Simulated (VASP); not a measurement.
# PtS2 (P1) in VASP: single point with PBEsol

Aim: the single point of PtS2 with PBEsol.

All numbers are computed with VASP 6.6.1; they aren't measurements. Logs are shortened: lines on timing, memory, paths and dates and some standing lists are left out, and cuts for length are marked.

### 1 The cell of the first run

The typed cell holds 12 atoms: a = 7.105 Å, b = 7.105 Å, c = 5.123 Å, α = 90.00°, β = 90.00°, γ = 120.00°.

### 2 Single point, PBEsol

Contents of INCAR:

```
PREC = Accurate
ENCUT = 520
EDIFF = 1E-6
ISMEAR = -1
SIGMA = 0.086
LREAL = F
LASPH = T
NELM = 60
ALGO = Normal
ISIF = 2
LWAVE = F
LCHARG = F
GGA = PS
NBANDS = 56
```

Contents of KPOINTS:

```
regular mesh
0
Gamma
  3 3 4
```

Contents of POSCAR:

```
PtS2
1.0
    7.1052831617      0.0000000001      0.0000000000
   -3.5526415809      6.1533557190      0.0000000000
    0.0000000000      0.0000000000      5.1227110462
Pt S
4 8
Direct
    0.0115343182     -0.0006069859      0.0034079611
   -0.0109139595      0.4946778862      0.0197370102
    0.5036407710      0.0015879140     -0.0031986969
    0.4994738884      0.5051937742     -0.0111206741
    0.1538386843      0.3063960684      0.2292237429
    0.3195650519      0.1581195764      0.7644249236
    0.1772179768      0.8282583086      0.2284200669
    0.3245949226      0.6923633534      0.7632345383
    0.6544210219      0.3364146483      0.2206817815
    0.8425589718      0.1644874839      0.7445871855
    0.6730526555      0.8454009873      0.2369001470
    0.8320226753      0.6633713678      0.7588243735
```

Potentials or basis: VASP PAW PBE potentials, release 64 (Pt, S).

Command:

```bash
$ cat potpaw_PBE.64/Pt/POTCAR potpaw_PBE.64/S/POTCAR > POTCAR
$ mpirun -np 1 vasp_std > vasp.out
```

OUTCAR:

```text
PREC = Accurate
   ENCUT = 520
   EDIFF = 1E-6
   ISMEAR = -1
   LREAL = F
   LASPH = T
   NELM = 60
   ISIF = 2
   GGA = PS

 ion  position               nearest neighbor table
   1  0.012  0.999  0.003-   5 2.22   6 2.26   7 2.37  11 2.40  12 2.42  10 2.45   3 3.49
   2  0.989  0.495  0.020-   9 2.30   7 2.32  12 2.41   5 2.42   8 2.46  10 2.48   3 3.48
   3  0.504  0.002  0.997-   8 2.25   7 2.33  11 2.35   9 2.36   6 2.41  10 2.45   2 3.48   1 3.49

   4  0.499  0.505  0.989-   9 2.32  12 2.36   6 2.43  11 2.45   5 2.46   8 2.51
   5  0.154  0.306  0.229-   1 2.22   2 2.42   4 2.46
   6  0.320  0.158  0.764-   1 2.26   3 2.41   4 2.43
   7  0.177  0.828  0.228-   2 2.32   3 2.33   1 2.37
   8  0.325  0.692  0.763-   3 2.25   2 2.46   4 2.51
   9  0.654  0.336  0.221-   2 2.30   4 2.32   3 2.36
  10  0.843  0.164  0.745-   1 2.45   3 2.45   2 2.48
  11  0.673  0.845  0.237-   3 2.35   1 2.40   4 2.45
  12  0.832  0.663  0.759-   4 2.36   2 2.41   1 2.42

  LATTYP: Found a hexagonal cell.
 ALAT       =     7.1052831617
 C/A-ratio  =     0.7209721175

  Lattice vectors:

 A1 = (   7.1052831617,   0.0000000001,   0.0000000000)
 A2 = (  -3.5526415809,   6.1533557190,   0.0000000000)
 A3 = (   0.0000000000,   0.0000000000,   5.1227110462)

Analysis of symmetry for initial positions (statically):
=====================================================================
 Subroutine PRICEL returns:
 Original cell was already a primitive cell.

 Routine SETGRP: Setting up the symmetry group for a
 hexagonal supercell.

 Subroutine GETGRP returns: Found  1 space group operations
 (whereof  1 operations were pure point group operations)
 out of a pool of 24 trial point group operations.

The static configuration has the point symmetry C_1 .

Analysis of symmetry for dynamics (positions and initial velocities):
=====================================================================
 Subroutine PRICEL returns:
 Original cell was already a primitive cell.

 Routine SETGRP: Setting up the symmetry group for a
 hexagonal supercell.

 Subroutine GETGRP returns: Found  1 space group operations
 (whereof  1 operations were pure point group operations)
 out of a pool of 24 trial point group operations.

The dynamic configuration has the point symmetry C_1 .

 Subroutine INISYM returns: Found  1 space group operations
 (whereof  1 operations are pure point group operations),
 and found     1 'primitive' translations

----------------------------------------------------------------------------------------

                                     Primitive cell

  volume of cell :     223.9718

  direct lattice vectors                    reciprocal lattice vectors
     7.105283162  0.000000000  0.000000000     0.140740345  0.081256476  0.000000000
    -3.552641581  6.153355719  0.000000000    -0.000000000  0.162512952  0.000000000
     0.000000000  0.000000000  5.122711046     0.000000000  0.000000000  0.195209137

  length of vectors
     7.105283162  7.105283162  5.122711046     0.162512952  0.162512952  0.195209137

  position of ions in fractional coordinates (direct lattice)
     0.011534318  0.999393014  0.003407961
     0.989086040  0.494677886  0.019737010
     0.503640771  0.001587914  0.996801303
     0.499473888  0.505193774  0.988879326
     0.153838684  0.306396068  0.229223743
     0.319565052  0.158119576  0.764424924
     0.177217977  0.828258309  0.228420067
     0.324594923  0.692363353  0.763234538
     0.654421022  0.336414648  0.220681781
     0.842558972  0.164487484  0.744587186
     0.673052656  0.845400987  0.236900147
     0.832022675  0.663371368  0.758824373

  ion indices of the primitive-cell ions
   primitive index   ion index
                 1           1
                 2           2
                 3           3
                 4           4
                 5           5
                 6           6
                 7           7
                 8           8
                 9           9
                10          10
                11          11
                12          12

----------------------------------------------------------------------------------------

 KPOINTS: regular mesh

Automatic generation of k-mesh.
 Grid dimensions read from file:
 generate k-points for:    3    3    4

 Generating k-lattice:

  Cartesian coordinates                     Fractional coordinates (reciprocal lattice)
     0.046913448  0.027085492  0.000000000     0.333333333  0.000000000  0.000000000
    -0.000000000  0.054170984  0.000000000     0.000000000  0.333333333  0.000000000
     0.000000000  0.000000000  0.048802284     0.000000000  0.000000000  0.250000000

  Length of vectors
     0.054170984  0.054170984  0.048802284

  Shift w.r.t. Gamma in fractional coordinates (k-lattice)
     0.000000000  0.000000000  0.000000000

 Subroutine IBZKPT returns following result:
 ===========================================

 Found     19 irreducible k-points:

 Following reciprocal coordinates:
            Coordinates               Weight
  0.000000  0.000000  0.000000      1.000000
  0.333333  0.000000  0.000000      2.000000
 -0.000000  0.333333  0.000000      2.000000
 -0.333333  0.333333  0.000000      2.000000
  0.333333  0.333333  0.000000      2.000000
  0.000000  0.000000  0.250000      2.000000
[... 11 lines left out ...]
 -0.333333  0.333333  0.500000      2.000000
  0.333333  0.333333  0.500000      2.000000
   k-points           NKPTS =     19   k-points in BZ     NKDIM =     19   number of bands    NBANDS=     56
   number of dos      NEDOS =    301   number of ions     NIONS =     12
   total plane-waves  NPLWV = 116640
   dimension x,y,z NGX =    54 NGY =   54 NGZ =   40
   dimension x,y,z NGXF=   108 NGYF=  108 NGZF=   80
   ions per type =               4   8
   NGX,Y,Z   is equivalent  to a cutoff of  12.63, 12.63, 12.98 a.u.
   NGXF,Y,Z  is equivalent  to a cutoff of  25.27, 25.27, 25.96 a.u.
 SYSTEM =  unknown system
   PREC   = accura    normal or accurate (medium, high low for compatibility)
   ISTART =      0    job   : 0-new  1-cont  2-samecut
   ICHARG =      2    charge: 1-file 2-atom 10-const
   ISPIN  =      1    spin polarized calculation?
   LNONCOLLINEAR =      F non collinear calculations
   LSORBIT =      F    spin-orbit coupling
   LASPH  =      T    aspherical Exc in radial PAW
   ENCUT  =  520.0 eV  38.22 Ry    6.18 a.u.  13.21 13.21  9.52*2*pi/ulx,y,z
   NELM   =     60;   NELMIN=  2; NELMDL= -5     # of ELM steps
   EDIFF  = 0.1E-05   stopping-criterion for ELM
   LREAL  =      F    real-space projection
   EDIFFG = 0.1E-04   stopping-criterion for IOM
   NSW    =      0    number of steps for IOM
   IBRION =     -1    ionic relax: 0-MD 1-quasi-New 2-CG
   NFREE  =      0    steps in history (QN), initial steepest desc. (CG)
   ISIF   =      2    stress and relaxation
   ISYM   =      2    0-nonsym 1-usesym 2-fastsym
   POTIM  = 0.5000    time-step for ionic-motion
   TEBEG  =    0.0;   TEEND  =   0.0 temperature during run
   PSTRESS=    0.0 pullay stress
   NELECT =      88.0000    total number of electrons
   NUPDOWN=      -1.0000    fix difference up-down
   EMIN   =  10.00;   EMAX   =-10.00  energy-range for DOS
   EFERMI =   0.00;   METHOD = LEGACY
   ISMEAR =    -1;   SIGMA  =   0.09  broadening in eV -4-tet -1-fermi 0-gaus
   EFERMI_NEDOS =   21; number of points for ismear=-14 and -15
   IALGO  =     38    algorithm
   IMIX   =      4    mixing-type and parameters
     AMIX     =   0.40;   BMIX     =  1.00
     AMIX_MAG =   1.60;   BMIX_MAG =  1.00
  volume/ion in A,a.u.               =      18.66       125.95
  Fermi-wavevector in a.u.,A,eV,Ry     =   1.199052  2.265879 19.561441  1.437725
  Thomas-Fermi vector in A             =   2.334925
   LORBIT       =      0    0 simple, 1 ext, 2 COOP (PROOUT), +10 PAW based schemes
   GGA     = PS    functional components
   LHFCALC =     F    Hartree Fock is set to
   AEXX    =    0.0000 exact exchange contribution
   IVDW    =     0    specifies the selected vdW correction
   LEPSILON=     F    determine dielectric tensor
   LRPA    =     F    only Hartree local field effects (RPA)
 non-spin polarized calculation
  energy-cutoff  :      520.00
  volume of cell :      223.97
 maximum number of plane-waves:      6042
 NGX is ok and might be reduce to    54

 number of electron      88.0000000 magnetization

 Free energy of the ion-electron system (eV)
  ---------------------------------------------------
  ext. energy  EPLUGINS =         0.00000000
  ---------------------------------------------------
  free energy    TOTEN  =       -67.04534799 eV

  energy without entropy =      -67.03601838  energy(sigma->0) =      -67.04068318

 E-fermi :   6.6933     XC(G=0): -10.6968

 val. band max:        6.3884237087   @ k =   0.3333  -0.3333   0.2500
 cond. band min:       6.9800200372   @ k =   0.3333   0.3333   0.0000
 fundamental gap:      0.5915963285
 Fermi energy:         6.6933483962

 k-point     1 :       0.0000    0.0000    0.0000
  band No.  band energies     occupation
      1      -8.9354      2.00000
      2      -7.2325      2.00000
      3      -7.1015      2.00000
      4      -6.9662      2.00000
      5      -6.7273      2.00000
      6      -6.6070      2.00000
[... 48 lines left out ...]
     55      11.6347      0.00000
     56      11.7253      0.00000

 k-point     2 :       0.3333    0.0000    0.0000
  band No.  band energies     occupation
      1      -8.6032      2.00000
      2      -7.7109      2.00000
      3      -7.3248      2.00000
      4      -6.8957      2.00000
      5      -6.6936      2.00000
      6      -6.5521      2.00000
[... 48 lines left out ...]
     55      11.8389      0.00000
     56      12.2156      0.00000
[... 942 lines left out ...]
     55      12.2170      0.00000
     56      12.3042      0.00000

 k-point    19 :       0.3333    0.3333    0.5000
  band No.  band energies     occupation
      1      -7.9402      2.00000
      2      -7.6036      2.00000
      3      -7.4977      2.00000
      4      -6.9060      2.00000
      5      -6.7989      2.00000
      6      -6.7019      2.00000
[... 48 lines left out ...]
     55      12.6145      0.00000
     56      13.1443      0.00000

------------------------ aborting loop because EDIFF is reached ----------------------------------------

  FORCE on cell =-STRESS in cart. coord.  units (eV):
  Direction    XX          YY          ZZ          XY          YZ          ZX
  --------------------------------------------------------------------------------------
  -------------------------------------------------------------------------------------
  Total        0.0873145      3.5254466      1.2528552      1.3646881      2.8598181     -1.9135104
  in kB        0.6246024     25.2192085      8.9622733      9.7622675     20.4576487    -13.6882569
  external PRESSURE =      11.6020281 kB  Pullay stress =       0.0000000 kB

 VOLUME and BASIS-vectors are now :
 -----------------------------------------------------------------------------
  energy-cutoff  :      520.00
  volume of cell :      223.97
      direct lattice vectors                 reciprocal lattice vectors
     7.105283162  0.000000000  0.000000000     0.140740345  0.081256476  0.000000000
    -3.552641581  6.153355719  0.000000000    -0.000000000  0.162512952  0.000000000
     0.000000000  0.000000000  5.122711046     0.000000000  0.000000000  0.195209137

 POSITION                                       TOTAL-FORCE (eV/Angst)
 -----------------------------------------------------------------------------------
     -3.46853      6.14962      0.01746        -1.530870     -1.740339     -0.967895
      5.27032      3.04393      0.10111         1.174902      0.045951     -2.064742
      3.57287      0.00977      5.10633        -0.226934      1.165893     -0.149758
      1.75413      3.10864      5.06574        -1.028993     -0.152038      0.013048
      0.00455      1.88536      1.17425         0.176107      2.465095      0.805306
      1.70886      0.97297      3.91593         1.185830      0.841595     -0.573249
     -1.68332      5.09657      1.17013        -0.712010      0.330249      0.984290
     -0.15338      4.26036      3.90983         0.847073     -2.201056     -0.097195
      3.45469      2.07008      1.13049         0.201950     -0.357413      0.872378
      5.40226      1.01215      3.81431        -0.450357      0.267246      1.029598
      1.77882      5.20205      1.21357         0.198360     -0.814504     -0.236377
      3.55504      4.08196      3.88724         0.164943      0.149321      0.384597
 -----------------------------------------------------------------------------------
    total drift:                               -0.000049     -0.000084      0.000628

  FREE ENERGIE OF THE ION-ELECTRON SYSTEM (eV)
  ---------------------------------------------------
  free  energy   TOTEN  =       -67.0453479928 eV

  energy  without entropy=      -67.0360183772  energy(sigma->0) =      -67.04068318
```

It took 3.8 min on 1 thread of Intel Xeon Platinum 8488C (Sapphire Rapids), shared host; peak memory 0.43 GiB.

What came out:

| Property | Result |
| --- | --- |
| Free energy | -67.0453 eV |
| Pressure | 1.2 GPa |
| Largest force | 2.599 eV/Å |
| Band gap on the k mesh | 0.59 eV (least direct gap 0.80 eV) |

Forces on the atoms (eV/Å):
```
Pt  -1.531 -1.740 -0.968
Pt   1.175  0.046 -2.065
Pt  -0.227  1.166 -0.150
Pt  -1.029 -0.152  0.013
S    0.176  2.465  0.805
S    1.186  0.842 -0.573
S   -0.712  0.330  0.984
S    0.847 -2.201 -0.097
S    0.202 -0.357  0.872
S   -0.450  0.267  1.030
S    0.198 -0.815 -0.236
S    0.165  0.149  0.385
```

Stress tensor (GPa, compression positive):
```
 0.06  0.98 -1.37
 0.98  2.52  2.05
-1.37  2.05  0.90
```

Caveat: the PAW data sets were made with another functional, which shifts forces and pressure a little; spin-orbit coupling is left out, which moves the levels of the heavy elements.
